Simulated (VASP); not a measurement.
**C: single point with PBEsol**

C:

```
CELL_PARAMETERS angstrom
1.22191 -2.11643 0.00000
1.22191 2.11643 0.00000
0.00000 0.00000 7.24554
ATOMIC_POSITIONS crystal
C 0.08338 0.91662 0.75314
C 0.58338 0.41662 0.24686
C 0.91662 0.08338 0.24686
C 0.41662 0.58338 0.75314
```

```json
{"Program": "VASP 6.6.1", "Task": "single point", "Functional": "PBEsol", "Potentials or basis": "VASP PAW PBE potentials, release 64 (C)", "Cutoff": "600 eV", "k mesh": "16 × 16 × 5", "Occupations": "fermi-dirac, width 0.1 eV", "Spin": "no spin polarisation"}
```

- Pressure: 5.2 GPa
- Largest force: 0.020 eV/Å

Forces on the atoms (eV/Å):
```
C    0.000  0.019 -0.004
C    0.000  0.019  0.004
C    0.000 -0.019  0.004
C    0.000 -0.019 -0.004
```

Stress tensor (GPa, compression positive):
```
 7.92  0.00  0.00
 0.00  7.75  0.00
 0.00  0.00 -0.07
```

Run time: 110 s on 1 thread of Intel Xeon 8259CL, with other jobs on the host, peak memory 0.24 GiB.

Caveat: the stress differs along the axes, from -0 to 8 GPa; this functional lacks dispersion, which binds layers or chains, so the pressure and a relaxed spacing across them are unreliable; the PAW data sets were made with another functional, which shifts forces and pressure a little.
